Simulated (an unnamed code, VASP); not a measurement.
**BSbH2: VASP beside the unnamed code**

File POSCAR:

```
BSbH2
1.0
    3.7316309718      0.0000000000      0.0000000000
   -1.8658154859      3.2316872191      0.0000000000
    0.0000000000      0.0000000000     32.0000000000
B Sb H
1 1 2
Direct
    0.3333333333      0.6666666667      0.5096137039
    0.6666666667      0.3333333333      0.4897426182
    0.3333333333      0.6666666667      0.5473319649
    0.6666666667      0.3333333333      0.4361242131
```

File INCAR.step1:

```
  ALGO = Normal
  DIPOL = 0.5 0.5 0.496
  EDIFF = 1E-5
  ENCUT = 460
  GGA = PE
  GGA_COMPAT = False
  IDIPOL = 3
  ISMEAR = 0
  LASPH = True
  LCHARG = False
  LDIPOL = True
  LREAL = False
  LWAVE = True
  NBANDS = 13
  NELM = 120
  NELMDL = -8
  PREC = Accurate
  SIGMA = 0.02
```

File INCAR.step2:

```
  ALGO = Normal
  DIPOL = 0.5 0.5 0.496
  EDIFF = 1E-6
  ENCUT = 460
  GGA_COMPAT = False
  IDIPOL = 3
  ISIF = 2
  ISMEAR = 0
  ISTART = 1
  LASPH = True
  LCHARG = True
  LDIPOL = True
  LELF = True
  LMIXTAU = True
  LREAL = False
  LVACPOTAV = True
  LVHAR = True
  LWAVE = False
  METAGGA = R2SCAN
  NBANDS = 13
  NELM = 120
  PREC = Accurate
  SIGMA = 0.02
```

Contents of KPOINTS:

```
k-points
0
Gamma
  9 9 1
```

Input for the unnamed code:

```yaml
crystal:
  lattice:
    - [3.7316309718, 0.0, 0.0]
    - [-1.8658154859, 3.2316872191, 0.0]
    - [0.0, 0.0, 32.0]
  atoms:
    - { symbol: B, position: [0.3333333333, 0.6666666667, 0.5096137039] }
    - { symbol: Sb, position: [0.6666666667, 0.3333333333, 0.4897426182] }
    - { symbol: H, position: [0.3333333333, 0.6666666667, 0.5473319649] }
    - { symbol: H, position: [0.6666666667, 0.3333333333, 0.4361242131] }
  periodic: [true, true, false]
basis:
  ecutwfc: 500
kpoints:
  mp_grid: { grid: [9, 9, 1] }
  band_path:
    path:
      - [0, 0, 0]
      - [0.5, 0, 0]
      - [0.333333333333, 0.333333333333, 0]
      - [0, 0, 0]
    npoints: 8
hamiltonian:
  xc: r2scan
scf:
  occupations: { method: gaussian, width: 0.02 }
output:
  forces: true
  stress: true
  eigenvalues: true
  populations: true
```

Alike in both runs: task single point; functional r2SCAN; k mesh 9 × 9 × 1; occupations gaussian, width 0.02 eV; no spin polarisation.

|  | VASP | unnamed code |
| --- | --- | --- |
| version | VASP 6.6.1 | unnamed code |
| potentials or method | VASP PAW PBE potentials, release 64 (B, Sb, H), cutoff 460 eV | scalar-relativistic, plane waves, PAW |
| valence electrons in the cell | 10 | 20 |

```csv
,VASP,unnamed code,unnamed code less VASP
gap on the k mesh at the Fermi level (eV),2.94,2.92,-0.019
least direct gap on the mesh (eV),2.94,2.92,-0.019
rms of the force components (eV/Å),0.051,0.078,+0.0269
```

VASP's potentials were made for PBE, not for r2SCAN. Atom by atom the forces differ by 0.034 eV/Å (rms over components). VASP's potentials hold 10 valence electrons a cell and the unnamed code's 20, so a difference there can come from the potentials and not from the codes.

Spin-orbit coupling is off throughout.
